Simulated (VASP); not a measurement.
Input of a VASP 6.6.1 run:

INCAR

```
SYSTEM = Rb2YInI6
ALGO = Normal
EDIFF = 1E-8
ENCUT = 520
GGA = PS
IBRION = 8
ISIF = 2
ISMEAR = 0
KPAR = 4
LASPH = .TRUE.
LCHARG = .FALSE.
LREAL = .FALSE.
LWAVE = .FALSE.
NBANDS = 53
NELM = 100
NSW = 1
PREC = Accurate
SIGMA = 0.05
```

The input KPOINTS:

```
k-points
0
G
  4 4 4
  0 0 0
```

Contents of POSCAR:

```
Rb2YInI6
1.0
    0.0000000000      6.2108894325      6.2108894325
    6.2108894325      0.0000000000      6.2108894325
    6.2108894325      6.2108894325      0.0000000000
Rb Y In I
2 1 1 6
Direct
    0.7500000000      0.7500000000      0.7500000000
    0.2500000000      0.2500000000      0.2500000000
    0.0000000000      0.0000000000      0.0000000000
    0.5000000000      0.5000000000      0.5000000000
    0.7601960277      0.2398039723      0.2398039723
    0.2398039723      0.2398039723      0.7601960277
    0.2398039723      0.7601960277      0.7601960277
    0.2398039723      0.7601960277      0.2398039723
    0.7601960277      0.2398039723      0.7601960277
    0.7601960277      0.7601960277      0.2398039723
```

Potentials or basis: VASP PAW PBE potentials, release 64 (Rb_sv, Y_sv, In_d, I).

Launch:

```sh
$ cat potpaw_PBE.64/Rb_sv/POTCAR potpaw_PBE.64/Y_sv/POTCAR potpaw_PBE.64/In_d/POTCAR potpaw_PBE.64/I/POTCAR > POTCAR
$ mpirun -np 4 vasp_std > vasp.out
```

(1) What does it give for the highest phonon frequency at Γ, LO-TO splitting left out?

(2) What does it give for the most unstable mode?

Answers

(1) 161 cm⁻¹.

(2) 29i cm⁻¹.

Caveat: some modes are imaginary.

Time and hardware: the PBEsol phonon run behind this needed 41 min of wall time on 4 MPI ranks of Intel Xeon 6975P-C (Granite Rapids). The host was shared with other jobs.
